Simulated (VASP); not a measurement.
# SnO2 in VASP: a series of runs

Aim: see how the results for SnO2 move with the level of theory and the settings. Levels: PBE, r2SCAN. Tasks: single point.

Program: VASP 6.6.1. These are calculated values, not measurements. Logs are shortened: lines on timing, memory, paths and dates and some standing lists are left out, and cuts for length are marked.

### 1 The cell of the first run

The cell holds a slab with vacuum, 3 atoms: a = 3.189 Å, b = 3.189 Å, c = 28.534 Å, α = 90.00°, β = 90.00°, γ = 120.00°.

### 2 Single point, PBE

INCAR reads:

```
SYSTEM = SnO2
PREC = Accurate
ENCUT = 520
EDIFF = 1E-6
ISMEAR = 0
SIGMA = 0.01
LREAL = .False.
LASPH = .True.
NELM = 60
ALGO = Normal
ISIF = 2
LWAVE = .False.
LCHARG = .False.
LDIPOL = .True.
IDIPOL = 3
DIPOL = 0.5 0.5 0.315
GGA = PE
NBANDS = 20
```

KPOINTS reads:

```
Automatic mesh
0
Gamma
  12 12 1
  0 0 0
```

POSCAR reads:

```
SnO2
1.0
    3.1889330210      0.0000000000      0.0000000000
   -1.5944665105      2.7616970071      0.0000000000
    0.0000000000      0.0000000000     28.5336526072
Sn O
1 2
Direct
    0.0000000000      0.0000000000      0.3154170314
    0.3333333333      0.6666666667      0.3501534364
    0.6666666667      0.3333333333      0.2806806264
```

Potentials or basis: VASP PAW PBE potentials, release 64 (Sn_d, O).

On the command line:

```console
$ cat potpaw_PBE.64/Sn_d/POTCAR potpaw_PBE.64/O/POTCAR > POTCAR
$ mpirun -np 1 vasp_std > vasp.out
```

OUTCAR:

```text
SYSTEM = SnO2
   PREC = Accurate
   ENCUT = 520
   EDIFF = 1E-6
   ISMEAR = 0
   LREAL = .False.
   LASPH = .True.
   NELM = 60
   ISIF = 2
   GGA = PE

 ion  position               nearest neighbor table
   1  0.000  0.000  0.315-   2 2.09   3 2.09   2 2.09   3 2.09   2 2.09   3 2.09
   2  0.333  0.667  0.350-   1 2.09   1 2.09   1 2.09
   3  0.667  0.333  0.281-   1 2.09   1 2.09   1 2.09

  LATTYP: Found a hexagonal cell.
 ALAT       =     3.1889330210
 C/A-ratio  =     8.9477114820

  Lattice vectors:

 A1 = (   3.1889330210,   0.0000000000,   0.0000000000)
 A2 = (  -1.5944665105,   2.7616970071,   0.0000000000)
 A3 = (   0.0000000000,   0.0000000000,  28.5336526072)

Analysis of symmetry for initial positions (statically):
=====================================================================
 Subroutine PRICEL returns:
 Original cell was already a primitive cell.

 Routine SETGRP: Setting up the symmetry group for a
 hexagonal supercell.

 Subroutine GETGRP returns: Found 12 space group operations
 (whereof  6 operations were pure point group operations)
 out of a pool of 24 trial point group operations.

The static configuration has the point symmetry C_3v.
 The point group associated with its full space group is D_3d.

Analysis of symmetry for dynamics (positions and initial velocities):
=====================================================================
 Subroutine PRICEL returns:
 Original cell was already a primitive cell.

 Routine SETGRP: Setting up the symmetry group for a
 hexagonal supercell.

 Subroutine GETGRP returns: Found 12 space group operations
 (whereof  6 operations were pure point group operations)
 out of a pool of 24 trial point group operations.

The dynamic configuration has the point symmetry C_3v.
 The point group associated with its full space group is D_3d.

 Subroutine INISYM returns: Found 12 space group operations
 (whereof  6 operations are pure point group operations),
 and found     1 'primitive' translations

----------------------------------------------------------------------------------------

                                     Primitive cell

  volume of cell :     251.2921

  direct lattice vectors                    reciprocal lattice vectors
     3.188933021  0.000000000  0.000000000     0.313584510  0.181048101  0.000000000
    -1.594466510  2.761697007  0.000000000     0.000000000  0.362096203  0.000000000
     0.000000000  0.000000000 28.533652607     0.000000000  0.000000000  0.035046337

  length of vectors
     3.188933021  3.188933021 28.533652607     0.362096203  0.362096203  0.035046337

  position of ions in fractional coordinates (direct lattice)
     0.000000000  0.000000000  0.315417031
     0.333333333  0.666666667  0.350153436
     0.666666667  0.333333333  0.280680626

  ion indices of the primitive-cell ions
   primitive index   ion index
                 1           1
                 2           2
                 3           3

----------------------------------------------------------------------------------------

 KPOINTS: Automatic mesh

Automatic generation of k-mesh.
 Grid dimensions read from file:
 generate k-points for:   12   12    1

 Generating k-lattice:

  Cartesian coordinates                     Fractional coordinates (reciprocal lattice)
     0.026132043  0.015087342  0.000000000     0.083333333  0.000000000  0.000000000
     0.000000000  0.030174684  0.000000000     0.000000000  0.083333333  0.000000000
     0.000000000  0.000000000  0.035046337     0.000000000  0.000000000  1.000000000

  Length of vectors
     0.030174684  0.030174684  0.035046337

  Shift w.r.t. Gamma in fractional coordinates (k-lattice)
     0.000000000  0.000000000  0.000000000

 Subroutine IBZKPT returns following result:
 ===========================================

 Found     19 irreducible k-points:

 Following reciprocal coordinates:
            Coordinates               Weight
  0.000000  0.000000  0.000000      1.000000
  0.083333  0.000000  0.000000      6.000000
  0.166667 -0.000000  0.000000      6.000000
  0.250000  0.000000  0.000000      6.000000
  0.333333  0.000000  0.000000      6.000000
  0.416667  0.000000  0.000000      6.000000
[... 11 lines left out ...]
  0.333333  0.250000  0.000000     12.000000
  0.333333  0.333333  0.000000      2.000000
   k-points           NKPTS =     19   k-points in BZ     NKDIM =     19   number of bands    NBANDS=     20
   number of dos      NEDOS =    301   number of ions     NIONS =      3
   total plane-waves  NPLWV = 124416
   dimension x,y,z NGX =    24 NGY =   24 NGZ =  216
   dimension x,y,z NGXF=    48 NGYF=   48 NGZF=  432
   ions per type =               1   2
   NGX,Y,Z   is equivalent  to a cutoff of  12.51, 12.51, 12.58 a.u.
   NGXF,Y,Z  is equivalent  to a cutoff of  25.02, 25.02, 25.17 a.u.
 SYSTEM =  SnO2
   PREC   = accura    normal or accurate (medium, high low for compatibility)
   ISTART =      0    job   : 0-new  1-cont  2-samecut
   ICHARG =      2    charge: 1-file 2-atom 10-const
   ISPIN  =      1    spin polarized calculation?
   LNONCOLLINEAR =      F non collinear calculations
   LSORBIT =      F    spin-orbit coupling
   LASPH  =      T    aspherical Exc in radial PAW
   ENCUT  =  520.0 eV  38.22 Ry    6.18 a.u.   5.93  5.93 53.05*2*pi/ulx,y,z
   NELM   =     60;   NELMIN=  2; NELMDL= -5     # of ELM steps
   EDIFF  = 0.1E-05   stopping-criterion for ELM
   LREAL  =      F    real-space projection
   EDIFFG = 0.1E-04   stopping-criterion for IOM
   NSW    =      0    number of steps for IOM
   IBRION =     -1    ionic relax: 0-MD 1-quasi-New 2-CG
   NFREE  =      0    steps in history (QN), initial steepest desc. (CG)
   ISIF   =      2    stress and relaxation
   ISYM   =      2    0-nonsym 1-usesym 2-fastsym
   POTIM  = 0.5000    time-step for ionic-motion
   TEBEG  =    0.0;   TEEND  =   0.0 temperature during run
   PSTRESS=    0.0 pullay stress
   NELECT =      26.0000    total number of electrons
   NUPDOWN=      -1.0000    fix difference up-down
   EMIN   =  10.00;   EMAX   =-10.00  energy-range for DOS
   EFERMI =   0.00;   METHOD = LEGACY
   ISMEAR =     0;   SIGMA  =   0.01  broadening in eV -4-tet -1-fermi 0-gaus
   EFERMI_NEDOS =   21; number of points for ismear=-14 and -15
   IALGO  =     38    algorithm
   IMIX   =      4    mixing-type and parameters
     AMIX     =   0.40;   BMIX     =  1.00
     AMIX_MAG =   1.60;   BMIX_MAG =  1.00
  volume/ion in A,a.u.               =      83.76       565.27
  Fermi-wavevector in a.u.,A,eV,Ry     =   0.768552  1.452352  8.036574  0.590672
  Thomas-Fermi vector in A             =   1.869349
   LORBIT       =      0    0 simple, 1 ext, 2 COOP (PROOUT), +10 PAW based schemes
   GGA     = PE    functional components
   LHFCALC =     F    Hartree Fock is set to
   AEXX    =    0.0000 exact exchange contribution
   IVDW    =     0    specifies the selected vdW correction
   LEPSILON=     F    determine dielectric tensor
   LRPA    =     F    only Hartree local field effects (RPA)
 non-spin polarized calculation
 Gauss-broadening in eV      SIGMA  =   0.01
  energy-cutoff  :      520.00
  volume of cell :      251.29
 maximum number of plane-waves:      6815
 NGX is ok and might be reduce to    24
   NGX = 11   NGY = 11   NGZ =107

 dipolmoment           0.000000      0.000000     -0.000006 electrons x Angstroem

 number of electron      25.9999994 magnetization

 dipolmoment           0.000000      0.000000      0.000004 electrons x Angstroem

 Free energy of the ion-electron system (eV)
  ---------------------------------------------------
  ext. energy  EPLUGINS =         0.00000000
  ---------------------------------------------------
  free energy    TOTEN  =       -18.14080379 eV

  energy without entropy =      -18.14080379  energy(sigma->0) =      -18.14080379

 E-fermi :  -6.1766     XC(G=0):  -2.0205

 val. band max:       -6.3272890532   @ k =   0.2500   0.2500   0.0000
 cond. band min:      -3.4777991390   @ k =   0.0000   0.0000   0.0000
 fundamental gap:      2.8494899142
 Fermi energy:        -6.1766412679

 k-point     1 :       0.0000    0.0000    0.0000
  band No.  band energies     occupation
      1     -26.2355      2.00000
      2     -25.9365      2.00000
      3     -25.9365      2.00000
      4     -25.7145      2.00000
      5     -25.7145      2.00000
      6     -24.2776      2.00000
[... 12 lines left out ...]
     19       2.3250      0.00000
     20       2.8625      0.00000

 k-point     2 :       0.0833    0.0000    0.0000
  band No.  band energies     occupation
      1     -26.2008      2.00000
      2     -26.0027      2.00000
      3     -25.9199      2.00000
      4     -25.7322      2.00000
      5     -25.7149      2.00000
      6     -24.2343      2.00000
[... 12 lines left out ...]
     19       2.4634      0.00000
     20       2.9813      0.00000

 k-point     3 :       0.1667   -0.0000    0.0000
  band No.  band energies     occupation
      1     -26.2324      2.00000
      2     -26.0588      2.00000
      3     -25.8788      2.00000
      4     -25.7615      2.00000
      5     -25.7113      2.00000
      6     -24.0957      2.00000
[... 12 lines left out ...]
     19       2.8794      0.00000
     20       3.3070      0.00000

 k-point     4 :       0.2500    0.0000    0.0000
  band No.  band energies     occupation
      1     -26.4562      2.00000
      2     -25.9491      2.00000
      3     -25.8405      2.00000
      4     -25.7811      2.00000
      5     -25.6872      2.00000
      6     -23.8563      2.00000
[... 314 lines left out ...]
 k-point    18 :       0.3333    0.2500    0.0000
  band No.  band energies     occupation
      1     -26.6000      2.00000
      2     -26.2528      2.00000
      3     -25.7928      2.00000
      4     -25.7265      2.00000
      5     -25.6752      2.00000
      6     -22.3424      2.00000
[... 12 lines left out ...]
     19       6.1614      0.00000
     20       7.0163      0.00000

 k-point    19 :       0.3333    0.3333    0.0000
  band No.  band energies     occupation
      1     -26.4453      2.00000
      2     -26.4453      2.00000
      3     -25.7404      2.00000
      4     -25.7404      2.00000
      5     -25.7151      2.00000
      6     -21.8584      2.00000
[... 12 lines left out ...]
     19       6.5940      0.00000
     20       6.5941      0.00000

------------------------ aborting loop because EDIFF is reached ----------------------------------------

 vacuum level on the upper side and lower side of the slab       (xc-potential included)        -0.008        -0.008

  FORCE on cell =-STRESS in cart. coord.  units (eV):
  Direction    XX          YY          ZZ          XY          YZ          ZX
  --------------------------------------------------------------------------------------
  -------------------------------------------------------------------------------------
  Total        2.1721731      2.1721731      1.1225043      0.0000000      0.0000000      0.0000000
  in kB       13.8492486     13.8492486      7.1568154      0.0000000      0.0000000      0.0000000
  external PRESSURE =      11.6184375 kB  Pullay stress =       0.0000000 kB

 VOLUME and BASIS-vectors are now :
 -----------------------------------------------------------------------------
  energy-cutoff  :      520.00
  volume of cell :      251.29
      direct lattice vectors                 reciprocal lattice vectors
     3.188933021  0.000000000  0.000000000     0.313584510  0.181048101  0.000000000
    -1.594466510  2.761697007  0.000000000     0.000000000  0.362096203  0.000000000
     0.000000000  0.000000000 28.533652607     0.000000000  0.000000000  0.035046337

 POSITION                                       TOTAL-FORCE (eV/Angst)
 -----------------------------------------------------------------------------------
      0.00000      0.00000      9.00000        -0.000000      0.000000     -0.000000
     -0.00000      1.84113      9.99116         0.000000      0.000000      0.593602
      1.59447      0.92057      8.00884        -0.000000     -0.000000     -0.593602
 -----------------------------------------------------------------------------------
    total drift:                                0.000000     -0.000000      0.000021

  FREE ENERGIE OF THE ION-ELECTRON SYSTEM (eV)
  ---------------------------------------------------
  free  energy   TOTEN  =       -18.1408037946 eV

  energy  without entropy=      -18.1408037946  energy(sigma->0) =      -18.14080379

 vacuum level on the upper side and lower side of the slab         1.965         1.965
```

It took 3.2 min on 1 thread of Intel Xeon 8259CL, shared host; peak memory 0.37 GiB.

Results:

* Free energy: -18.1408 eV
* Largest force: 0.594 eV/Å
* Band gap on the k mesh: 2.85 eV (least direct gap 3.50 eV)

Forces on the atoms (eV/Å):
```
Sn   0.000  0.000  0.000
O    0.000  0.000  0.594
O    0.000  0.000 -0.594
```

Caveat: spin-orbit coupling is left out, which moves the levels of the heavy elements.

### 3 Single point, r2SCAN

POSCAR is that of step 2.

INCAR.step1 reads:

```
SYSTEM = SnO2
ALGO = Normal
DIPOL = 0.5 0.5 0.315
EDIFF = 1E-4
ENCUT = 520
GGA = PE
IDIPOL = 3
ISMEAR = 0
LASPH = .TRUE.
LCHARG = .FALSE.
LDIPOL = .TRUE.
LREAL = .FALSE.
LWAVE = .TRUE.
NBANDS = 20
NELM = 100
PREC = Accurate
SIGMA = 0.01
```

INCAR.step2 reads:

```
SYSTEM = SnO2
ALGO = Normal
DIPOL = 0.5 0.5 0.315
EDIFF = 1E-6
ENCUT = 520
IDIPOL = 3
ISIF = 2
ISMEAR = 0
ISTART = 1
LASPH = .TRUE.
LCHARG = .TRUE.
LDIPOL = .TRUE.
LELF = .TRUE.
LMIXTAU = .TRUE.
LREAL = .FALSE.
LVACPOTAV = .TRUE.
LVHAR = .TRUE.
LWAVE = .FALSE.
METAGGA = R2SCAN
NBANDS = 20
NELM = 100
PREC = Accurate
SIGMA = 0.01
```

KPOINTS reads:

```
k-points
0
G
  12 12 1
  0 0 0
```

Potentials or basis: VASP PAW PBE potentials, release 64 (Sn_d, O).

On the command line:

```console
$ cat potpaw_PBE.64/Sn_d/POTCAR potpaw_PBE.64/O/POTCAR > POTCAR
$ cp INCAR.step1 INCAR
$ mpirun -np 1 vasp_std > vasp.out
$ cp INCAR.step2 INCAR
$ mpirun -np 1 vasp_std > vasp.out
```

It took 13 min on 1 thread of Intel Xeon 8259CL, shared host; peak memory 0.43 GiB.

Results (log left out):

* Free energy: -41.5817 eV
* Largest force: 0.089 eV/Å
* Band gap on the k mesh: 3.43 eV (least direct gap 4.08 eV)
* Ionisation potential of the upper face: 8.73 eV

Forces in eV/Å, atoms in the order of the input:
```
Sn   0.000  0.000  0.000
O    0.000  0.000  0.089
O    0.000  0.000 -0.089
```

Levels at points of the mesh, in eV from the valence-band top:
```tsv
k point	band 10	band 11	band 12	band 13	band 14	band 15	band 16	band 17
(0.00, 0.00, 0.00)	-1.22	-0.73	-0.73	-0.64	3.43	6.71	8.74	8.81
(0.50, 0.00, 0.00)	-3.02	-1.19	-0.34	-0.14	6.50	8.48	11.60	12.49
```

Caveat: the PAW data sets were made with another functional, which shifts forces and pressure a little; spin-orbit coupling is left out, which moves the levels of the heavy elements.
